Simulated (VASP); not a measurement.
**AlGa5Sb6: single point with PBE**

The system is AlGa5Sb6.

```
Al Ga Sb
1.0
     4.38543    0.00004    0.00000
    -2.19268    3.79799    0.00003
     0.00007   -0.00004   21.65932
Al Ga Sb
1 5 6
Cartesian
  0.0002 2.5319 7.2180
  2.1922 1.2658 3.6102
  2.1929 1.2656 10.8376
  2.1928 1.2659 18.0519
  0.0002 2.5322 0.0027
  0.0001 2.5326 14.4443
  2.1930 1.2658 6.3118
  2.1928 1.2665 13.5360
  2.1929 1.2662 20.7528
  -0.0005 2.5318 2.7023
  0.0001 2.5317 9.9257
  0.0001 2.5320 17.1436
```

```yaml
Program: VASP 6.6.1
Task: single point
Functional: PBE
Potentials_or_basis: VASP PAW PBE potentials, release 64 (Al, Ga_d, Sb)
Cutoff: 520 eV
k_mesh: 6 × 6 × 1
Occupations: gaussian, width 0.2 eV
Spin: no spin polarisation
Dipole_correction: no
Further_INCAR_settings: ALGO = Fast; EDIFF = 1e-07; NBANDS = 61
```

```json
{"Pressure": "0.1 GPa", "Largest force": "0.011 eV/Å", "Band gap on the k mesh": "zero (filled and empty bands touch)"}
```

Forces in eV/Å, atoms in the order of the input:
```
Al   0.000  0.000  0.004
Ga   0.000  0.000  0.000
Ga   0.000  0.000  0.002
Ga   0.000  0.000  0.001
Ga   0.000  0.000  0.001
Ga   0.000  0.000  0.000
Sb   0.000  0.000 -0.011
Sb   0.000  0.000 -0.002
Sb   0.000  0.000 -0.001
Sb   0.000  0.000  0.000
Sb   0.000  0.000  0.007
Sb   0.000  0.000 -0.001
```

Levels at points of the mesh, in eV from the Fermi level:
| k point | band 46 | band 47 | band 48 | band 49 | band 50 | band 51 | band 52 | band 53 |
| --- | --- | --- | --- | --- | --- | --- | --- | --- |
| (0.00, 0.00, 0.00) | -0.37 | -0.28 | -0.11 | -0.02 | -0.02 | 0.13 | 0.37 | 0.57 |
| (0.50, 0.00, 0.00) | -1.67 | -1.60 | -1.57 | -1.16 | 0.51 | 0.66 | 0.87 | 0.97 |
| (0.00, 0.50, 0.00) | -1.67 | -1.60 | -1.57 | -1.16 | 0.51 | 0.66 | 0.87 | 0.97 |
| (0.50, 0.50, 0.00) | -1.67 | -1.60 | -1.57 | -1.16 | 0.51 | 0.66 | 0.87 | 0.97 |

Wall time 20 min on 1 thread of Oxide Virtual Turin-like Processor, with other jobs on the host, peak memory 0.68 GiB.

Caveat: semilocal functionals underestimate gaps, and a narrow one can read as zero; spin-orbit coupling is left out, which moves the levels of the heavy elements.
